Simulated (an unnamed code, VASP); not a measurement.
This is a calculation of CsBr for the unnamed code.

File input.yaml:

```yaml
crystal:
  lattice:
    - [4.3825448296, 0.0, 0.0]
    - [0.0, 4.3825448296, 0.0]
    - [0.0, 0.0, 4.3825448296]
  atoms:
    - { symbol: Cs, position: [0.0, 0.0, 0.0] }
    - { symbol: Br, position: [0.5, 0.5, 0.5] }
hamiltonian:
  xc: r2scan
  pseudopotentials: { kind: paw }
kpoints:
  mp_grid: { grid: [6, 6, 6] }
scf:
  occupations: { method: fermi_dirac, width: 0.05 }
output:
  forces: true
  stress: true
  eigenvalues: true
```

Potentials or basis: unnamed-code PAW.

The run is started by

```sh
$ dft run input.yaml --threads 1 --pin off --max-ram 3584MiB --backend cpu --events-out ev --progress --plain --runs-dir out
```

Translate it to VASP 6.6.1. Potentials there: VASP PAW PBE potentials, release 64 (Cs_sv, Br).

As run (the cutoff follows the program's own potentials):

File POSCAR:

```
CsBr
1.0
    4.3825448296      0.0000000000      0.0000000000
    0.0000000000      4.3825448296      0.0000000000
    0.0000000000      0.0000000000      4.3825448296
Cs Br
1 1
Direct
    0.0000000000      0.0000000000      0.0000000000
    0.5000000000      0.5000000000      0.5000000000
```

INCAR.step1

```
SYSTEM = CsBr
ALGO = Normal ; EDIFF = 1E-5
ENCUT = 550 ; GGA = PE
GGA_COMPAT = .False. ; ISMEAR = -1
LASPH = .True. ; LCHARG = .False.
LREAL = .False. ; LWAVE = .True.
NBANDS = 15 ; NELM = 120
PREC = Accurate ; SIGMA = 0.05
```

File INCAR.step2:

```
SYSTEM = CsBr
ALGO = Normal ; EDIFF = 1E-6
ENCUT = 550 ; GGA_COMPAT = .False.
ISIF = 2 ; ISMEAR = -1
ISTART = 1 ; LASPH = .True.
LCHARG = .False. ; LMIXTAU = .True.
LREAL = .False. ; LWAVE = .False.
METAGGA = R2SCAN ; NBANDS = 15
NELM = 120 ; PREC = Accurate
SIGMA = 0.05
```

Contents of KPOINTS:

```
k-points
0
Gamma
  6 6 6
  0 0 0
```

Potentials or basis: VASP PAW PBE potentials, release 64 (Cs_sv, Br).

The run is started by

```sh
$ cat potpaw_PBE.64/Cs_sv/POTCAR potpaw_PBE.64/Br/POTCAR > POTCAR
$ cp INCAR.step1 INCAR
$ mpirun -np 1 vasp_std > vasp.out
$ cp INCAR.step2 INCAR
$ mpirun -np 1 vasp_std > vasp.out
```

Both were run:

|  | VASP | unnamed code | unnamed code less VASP |
| --- | --- | --- | --- |
| gap on the k mesh at the Fermi level (eV) | 5.00 | 5.02 | +0.015 |
| least direct gap on the mesh (eV) | 5.02 | 5.03 | +0.013 |
| pressure (GPa) | -0.5 | -0.6 | -0.04 |

VASP's potentials were made for PBE, not for r2SCAN. With one functional, cell and mesh, what is left measures potentials, basis and numerics.

Spin-orbit coupling is off throughout.

Run times:

- unnamed code: 3.6 s of wall time on 1 thread of an Intel Xeon at 2.3 GHz, started by `dft run input.yaml --threads 1 --pin off --max-ram 3584MiB --backend cpu --events-out ev --progress --plain --runs-dir out`.

Each run was timed once on a host shared with other jobs, which can slow it. A time includes anything else that the run computed. The unnamed code was a development build.
